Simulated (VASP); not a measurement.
# K2Cr2Se4S (a cell with a defect) in VASP: single point with PBE+U

Aim: the single point of K2Cr2Se4S (a cell with a defect) with PBE+U.

Program: VASP 6.6.1. These are calculated values, not measurements. Logs are shortened: lines on timing, memory, paths and dates and some standing lists are left out, and cuts for length are marked.

### 1 The cell of the first run

The cell holds a defect, 9 atoms: a = 6.992 Å, b = 4.028 Å, c = 8.161 Å, α = 107.77°, β = 78.13°, γ = 94.60°.

### 2 Single point, PBE+U, collinear spin, antiferromagnetic start

The input, INCAR:

```
PREC = Accurate ; ENCUT = 520
EDIFF = 1E-7 ; ISMEAR = -1
SIGMA = 0.1 ; LREAL = False
LASPH = True ; NELM = 150
ALGO = Normal ; ISIF = 2
LWAVE = False ; LCHARG = False
ISPIN = 2 ; MAGMOM = 0 0 0 0 3 -3 0 0 0
LORBIT = 11 ; LMAXMIX = 4
LDAU = True ; LDAUTYPE = 2
LDAUL = -1 2 -1 -1 ; LDAUU = 0 3.3 0 0
LDAUJ = 0 0 0 0 ; LDAUPRINT = 1
GGA = PE ; NBANDS = 50
NELECT = 73.0
```

The input, KPOINTS:

```
Automatic mesh
0
Gamma
  3 5 3
  0 0 0.5
```

The input, POSCAR:

```
K2Cr2Se4S
1.0
    3.2513750000      6.1884820000     -0.1553690000
    3.4040790000     -2.1510000000      0.0985190000
   -1.2372250000      2.3537510000     -7.7159680000
Se Cr K S
4 2 2 1
Direct
    0.3917820000      0.3205630000      0.1740050000
    0.8689320000      0.8142190000      0.1799680000
    0.1327330000      0.1219870000      0.8203180000
    0.6257390000      0.6705800000      0.8315630000
    0.2492050000      0.7204200000      0.9860400000
    0.7733400000      0.2580020000      0.0234370000
    0.9891990000      0.5061140000      0.4985690000
    0.4888670000      0.9818880000      0.4826660000
    0.8225340000      0.1457230000      0.7176650000
```

Potentials or basis: VASP PAW PBE potentials, release 64 (Se, Cr_pv, K_sv, S).

Launch:

```
$ cat potpaw_PBE.64/Se/POTCAR potpaw_PBE.64/Cr_pv/POTCAR potpaw_PBE.64/K_sv/POTCAR potpaw_PBE.64/S/POTCAR > POTCAR
$ mpirun -np 1 vasp_std > vasp.out
```

OUTCAR:

```text
PREC = Accurate
   ENCUT = 520
   EDIFF = 1E-7
   ISMEAR = -1
   LREAL = False
   LASPH = True
   NELM = 150
   ISIF = 2
   ISPIN = 2
   LORBIT = 11
   GGA = PE
   NELECT = 73.0

 ion  position               nearest neighbor table
   1  0.392  0.321  0.174-   5 2.68   6 2.69   5 2.89   8 3.20
   2  0.869  0.814  0.180-   6 2.34   6 2.69   5 2.79   8 3.19
   3  0.133  0.122  0.820-   9 2.50   5 2.54   5 2.67   6 2.70   8 3.25   7 3.28
   4  0.626  0.671  0.832-   9 2.44   9 2.56   5 2.67   6 2.67   6 2.97   7 3.26
   5  0.249  0.720  0.986-   3 2.54   3 2.67   4 2.67   1 2.68   2 2.79   1 2.89
   6  0.773  0.258  0.023-   2 2.34   9 2.35   4 2.67   2 2.69   1 2.69   3 2.70   4 2.97
   7  0.989  0.506  0.499-   9 2.67   9 2.83   4 3.26   3 3.28
   8  0.489  0.982  0.483-   2 3.19   1 3.20   9 3.22   3 3.25
   9  0.823  0.146  0.718-   6 2.35   4 2.44   3 2.50   4 2.56   7 2.67   7 2.83   8 3.22

  LATTYP: Found a triclinic cell.
 ALAT       =     7.7845719708
 B/A-ratio  =     2.2110939883
 C/A-ratio  =     0.5174253733
 COS(alpha) =     0.0241159753
 COS(beta)  =     0.4453877344
 COS(gamma) =     0.8130469740

  Lattice vectors:

 A1 = (  -6.6554540000,  -4.0374820000,   0.0568500000)
 A2 = (  -8.6696040000, -12.5797150000,   7.9281870000)
 A3 = (  -3.4040790000,   2.1510000000,  -0.0985190000)

Analysis of symmetry for initial positions (statically):
=====================================================================
 Subroutine PRICEL returns:
 Original cell was already a primitive cell.

 Routine SETGRP: Setting up the symmetry group for a
 triclinic supercell.

 Subroutine GETGRP returns: Found  1 space group operations
 (whereof  1 operations were pure point group operations)
 out of a pool of  2 trial point group operations.

The static configuration has the point symmetry C_1 .

Analysis of symmetry for dynamics (positions and initial velocities):
=====================================================================
 Subroutine PRICEL returns:
 Original cell was already a primitive cell.

 Routine SETGRP: Setting up the symmetry group for a
 triclinic supercell.

 Subroutine GETGRP returns: Found  1 space group operations
[... 238 lines left out ...]

 number of electron      72.9999999 magnetization       0.2167772

 Free energy of the ion-electron system (eV)
  ---------------------------------------------------
  ext. energy  EPLUGINS =         0.00000000
  ---------------------------------------------------
  free energy    TOTEN  =       -34.63522875 eV

  energy without entropy =      -34.49169304  energy(sigma->0) =      -34.56346090

 E-fermi :   4.1744     XC(G=0):  -9.3229

 val. band max:        4.1739229510   @ k =   0.0000   0.0000   0.1667
 cond. band min:       4.1765645201   @ k =   0.3333  -0.4000   0.1667
 fundamental gap:      0.0026415691
 Fermi energy:         4.1744040581

 spin component 1

 k-point     1 :       0.0000    0.0000    0.1667
  band No.  band energies     occupation
      1     -40.1256      1.00000
      2     -40.0014      1.00000
      3     -39.9131      1.00000
      4     -36.8640      1.00000
      5     -36.7856      1.00000
      6     -36.1694      1.00000
[... 1162 lines left out ...]
     47       8.1581      0.00000
     48       8.5868      0.00000
 Fermi energy:         4.1744040581

 spin component 2

 k-point     1 :       0.0000    0.0000    0.1667
  band No.  band energies     occupation
      1     -40.2425      1.00000
      2     -40.1842      1.00000
      3     -39.9532      1.00000
      4     -36.5708      1.00000
      5     -36.2150      1.00000
      6     -36.0288      1.00000
[... 1162 lines left out ...]
     47       8.3345      0.00000
     48       8.6075      0.00000
 [bands above 48 left out]

------------------------ aborting loop because EDIFF is reached ----------------------------------------

  FORCE on cell =-STRESS in cart. coord.  units (eV):
  Direction    XX          YY          ZZ          XY          YZ          ZX
  --------------------------------------------------------------------------------------
  -------------------------------------------------------------------------------------
  Total       20.7569555     15.8266113     13.4145416     -2.3379563     -1.2740488     -0.2236232
  in kB      155.2809200    118.3974576    100.3529812    -17.4900415     -9.5310447     -1.6729053
  external PRESSURE =     124.6771196 kB  Pullay stress =       0.0000000 kB

 VOLUME and BASIS-vectors are now :
 -----------------------------------------------------------------------------
  energy-cutoff  :      520.00
  volume of cell :      214.17
      direct lattice vectors                 reciprocal lattice vectors
     3.251375000  6.188482000 -0.155369000     0.076412439  0.122071367  0.024985358
     3.404079000 -2.151000000  0.098519000     0.221248080 -0.118036500 -0.071483213
    -1.237225000  2.353751000 -7.715968000     0.001286296 -0.003965147 -0.131017185

 POSITION                                       TOTAL-FORCE (eV/Angst)
 -----------------------------------------------------------------------------------
      2.14977      2.14457     -1.37191        -0.206988     -0.064350     -0.186217
      5.37423      4.04958     -1.44342         1.608261      0.399423     -1.430239
     -0.16810      2.48985     -6.33815         0.050148      1.479350     -0.035235
      3.28839      4.38725     -6.44747        -1.234887     -1.189109      0.355547
      2.04267      2.31347     -7.57600         0.372967      0.101083     -0.909700
      3.36368      4.28600     -0.27557        -1.519822      0.352269      0.375151
      4.32227      6.20650     -3.95077         0.590944      0.321889      1.509212
      4.33475      2.04938     -3.70346         0.099903      0.009245      0.030002
      2.28251      6.46599     -5.65092         0.239475     -1.409798      0.291479
 -----------------------------------------------------------------------------------
    total drift:                                0.000265     -0.000312     -0.000522

  FREE ENERGIE OF THE ION-ELECTRON SYSTEM (eV)
  ---------------------------------------------------
  free  energy   TOTEN  =       -34.6352287537 eV

  energy  without entropy=      -34.4916930371  energy(sigma->0) =      -34.56346090

 total charge

# of ion       s       p       d       tot
------------------------------------------
    1        1.449   2.415   0.016   3.880
    2        1.445   2.490   0.026   3.960
    3        1.471   2.394   0.042   3.907
    4        1.509   2.281   0.060   3.850
    5        0.224   6.169   4.138  10.531
    6        0.255   6.230   4.186  10.671
    7        1.972   5.596   0.073   7.641
    8        1.968   5.585   0.046   7.598
    9        1.396   2.348   0.000   3.744
--------------------------------------------------
tot         11.688  35.508   8.585  55.781

 magnetization (x)

# of ion       s       p       d       tot
------------------------------------------
    1       -0.000  -0.041   0.001  -0.040
    2        0.001   0.037  -0.010   0.028
    3        0.004  -0.073   0.006  -0.063
    4        0.006   0.036  -0.001   0.041
    5        0.042   0.031   3.687   3.760
    6       -0.037  -0.038  -3.463  -3.538
    7        0.000   0.001  -0.002  -0.000
    8       -0.000  -0.001  -0.002  -0.004
    9        0.005   0.038   0.000   0.043
--------------------------------------------------
tot          0.020  -0.010   0.216   0.227
```

OSZICAR:

```text
N       E                     dE             d eps       ncg     rms          rms(c)
DAV:   1     0.659752398408E+03    0.65975E+03   -0.35098E+04  4968   0.135E+03
DAV:   2     0.300208274644E+02   -0.62973E+03   -0.60429E+03  4896   0.368E+02
DAV:   3    -0.343519396150E+02   -0.64373E+02   -0.62515E+02  6756   0.106E+02
[... 17 lines left out ...]
DAV:  21    -0.346352270594E+02   -0.18661E-05   -0.61025E-06  6504   0.105E-02    0.861E-03
DAV:  22    -0.346352280800E+02   -0.10206E-05   -0.39462E-06  5888   0.793E-03    0.472E-03
DAV:  23    -0.346352285406E+02   -0.46062E-06   -0.25705E-06  5848   0.532E-03    0.354E-03
DAV:  24    -0.346352286741E+02   -0.13350E-06   -0.78672E-07  4334   0.282E-03    0.244E-03
DAV:  25    -0.346352287329E+02   -0.58802E-07   -0.10239E-06  4602   0.319E-03    0.134E-03
DAV:  26    -0.346352287537E+02   -0.20820E-07   -0.53825E-07  3692   0.240E-03
   1 F= -.34635229E+02 E0= -.34563461E+02  d E =-.143536E+00  mag=     0.2168
```

stdout:

```text
POSCAR found type information on POSCAR SeCrK S
 POSCAR found :  4 types and       9 ions
 scaLAPACK will be used
 LDA part: xc-table for (Slater+PW92), standard interpolation
 POSCAR, INCAR and KPOINTS ok, starting setup
 FFT: planning ... GRIDC
 FFT: planning ... GRID_SOFT
 FFT: planning ... GRID
 WAVECAR not read
 entering main loop
 the old and the new charge density differ
 old charge density:    72.00000 new   73.00000
    0.245E+01
```

Run time: 13 min. Hardware: 1 thread of Intel Xeon 6975P-C (Granite Rapids), shared host; peak memory 0.62 GiB.

What came out:

```yaml
Free_energy: -34.6352 eV
Largest_force: 2.189 eV/Å
Net_moment: 0.22 μB per cell
Site_moments: Se -0.04, +0.03, -0.06, +0.04; Cr +3.76, -3.54; K -0.00; S +0.04 μB
Valence_electrons_inside_the_program's_atomic_spheres: Se 3.88, 3.96, 3.91, 3.85; Cr 10.53, 10.67; K 7.64, 7.60; S 3.74
```

Forces on the atoms (eV/Å):
```
Se  -0.207 -0.064 -0.186
Se   1.608  0.399 -1.430
Se   0.050  1.479 -0.035
Se  -1.235 -1.189  0.356
Cr   0.373  0.101 -0.910
Cr  -1.520  0.352  0.375
K    0.591  0.322  1.509
K    0.100  0.009  0.030
S    0.239 -1.410  0.291
```

Levels at points of the mesh, in eV from the Fermi level:
Spin up:
| k point | band 34 | band 35 | band 36 | band 37 | band 38 | band 39 | band 40 | band 41 |
| --- | --- | --- | --- | --- | --- | --- | --- | --- |
| (0.00, 0.00, 0.50) | -1.65 | -1.50 | -0.70 | 0.02 | 0.27 | 1.03 | 2.10 | 2.19 |
Spin down:
| k point | band 32 | band 33 | band 34 | band 35 | band 36 | band 37 | band 38 | band 39 | band 40 | band 41 |
| --- | --- | --- | --- | --- | --- | --- | --- | --- | --- | --- |
| (0.00, 0.00, 0.50) | -1.96 | -1.64 | -1.36 | -1.02 | -0.33 | -0.13 | 0.47 | 1.00 | 2.08 | 2.39 |

Eigenvalues of the final occupation matrices:
```csv
site,spin,trace,eigenvalues
site 5 d,1,3.93,0.48 0.75 0.89 0.90 0.90
site 5 d,2,0.23,0.01 0.02 0.02 0.07 0.10
site 6 d,1,0.37,0.02 0.03 0.07 0.10 0.14
site 6 d,2,3.84,0.41 0.76 0.87 0.90 0.90
```

Caveat: the cell carries a net charge on a neutralising background, which shifts energy and pressure; the cell is charged against a uniform background, so pressure and absolute levels hang on convention.
